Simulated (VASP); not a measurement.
Wanted: the native input for a VASP 6.6.1 run.

| Item | Value |
| --- | --- |
| Task | single point |
| Functional | PBEsol |
| Dispersion | D3(BJ) |
| Potentials or basis | VASP PAW PBE potentials, release 64 (Na_pv, H, F) |
| Cutoff | 520 eV |
| k mesh | 9 × 9 × 9 |
| Occupations | gaussian, width 0.05 eV |
| Spin | no spin polarisation |
| Dipole correction | no |
| Further INCAR settings | ALGO = Normal; EDIFF = 1e-06; NBANDS = 19 |

The structure of NaHF2 lies in POSCAR:

```
NaHF2
1.0
    1.7538500000      1.0125857696      4.5691544269
   -1.7538500000      1.0125857696      4.5691544269
    0.0000000000     -2.0251715392      4.5691544269
Na H F
1 1 2
Direct
    0.0000000000      0.0000000000      0.0000000000
    0.5000000000      0.5000000000      0.5000000000
    0.4168825606      0.4168825606      0.4168825606
    0.5831174394      0.5831174394      0.5831174394
```

The input as run:

INCAR

```
PREC     = Accurate       # precision mode
ENCUT    = 520            # plane-wave cutoff, eV
EDIFF    = 1E-6           # SCF threshold, eV
ISMEAR   = 0              # smearing method
SIGMA    = 0.05           # smearing width, eV
LREAL    = False          # projectors in reciprocal space
LASPH    = True           # aspherical terms in the spheres
NELM     = 80             # most SCF steps
ALGO     = Normal         # electronic algorithm
ISIF     = 2              # what is computed and relaxed
LWAVE    = False          # write WAVECAR
LCHARG   = False          # write CHGCAR
GGA      = PS             # functional
IVDW     = 12             # dispersion correction
NBANDS   = 19             # bands
```

KPOINTS

```
Automatic mesh
0
Gamma
  9 9 9
```

Potentials or basis: VASP PAW PBE potentials, release 64 (Na_pv, H, F).

The run is started by

```sh
$ cat potpaw_PBE.64/Na_pv/POTCAR potpaw_PBE.64/H/POTCAR potpaw_PBE.64/F/POTCAR > POTCAR
$ mpirun -np 1 vasp_std > vasp.out
```

It gave:

```json
{
 "Pressure": "-1.2 GPa",
 "Largest force": "0.166 eV/Å",
 "Band gap on the k mesh": "6.84 eV (least direct gap 6.99 eV)",
 "Dispersion energy per atom": "-0.068 eV"
}
```

Caveat: the PAW data sets were made with another functional, which shifts forces and pressure a little.

Wall time 3.3 min on 1 thread of Oxide Virtual Turin-like Processor, with other jobs on the host, peak memory 0.24 GiB.
